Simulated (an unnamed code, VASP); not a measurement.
## One calculation of HfTi3O8, two programs

```
Hf Ti O
1.0
     3.31273   -3.33558    0.00000
     3.31273    3.33558    0.00000
     0.00000    0.00000    6.07816
Hf Ti O
1 3 8
Direct
  0.50000 0.50000 0.00000
  0.00000 0.00000 0.74444
  0.00000 0.00000 0.25556
  0.50000 0.50000 0.50000
  0.69945 0.69945 0.73624
  0.69945 0.69945 0.26376
  0.81328 0.18672 0.00000
  0.80626 0.19374 0.50000
  0.30055 0.30055 0.73624
  0.30055 0.30055 0.26376
  0.18672 0.81328 0.00000
  0.19374 0.80626 0.50000
```

Alike in both runs: functional PBE; k mesh 6 × 6 × 6; occupations gaussian, width 0.02 eV; no spin polarisation.

The unnamed code relaxed the structure, and its values are those at the end. VASP's run is a single point on that final structure, the one shown.

```csv
,VASP,unnamed code
version,VASP 6.6.1,unnamed code
potentials or method,"VASP PAW PBE potentials, release 64 (Hf_pv, Ti_sv, O)","scalar-relativistic, plane waves, PAW"
plane-wave cutoff (eV),520,420
valence electrons in the cell,94,110
```

```tsv
	VASP	unnamed code	unnamed code less VASP
gap on the k mesh at the Fermi level (eV)	1.94	1.97	+0.030
least direct gap on the mesh (eV)	2.06	2.09	+0.031
pressure (GPa)	-0.3	0.0	+0.31
rms of the force components (eV/Å)	0.070	0.003	-0.0675
```

VASP's potentials hold 94 valence electrons a cell and the unnamed code's 110, so a difference there can come from the potentials and not from the codes.

Spin-orbit coupling is off throughout.

Time and hardware:

- unnamed code: 177 s of wall time on 1 thread of an Intel Xeon at 2.5 GHz (Skylake/Cascade Lake), started by `dft run input.yaml --threads 1 --pin off --max-ram 2560MiB --backend cpu --events-out ev --progress --plain --runs-dir out`.

Each time is that of a single run on a shared host, so it is rough. The unnamed code's time covers its whole relaxation, of 3 steps. The unnamed code was a development build. These times show the scale of the cost.
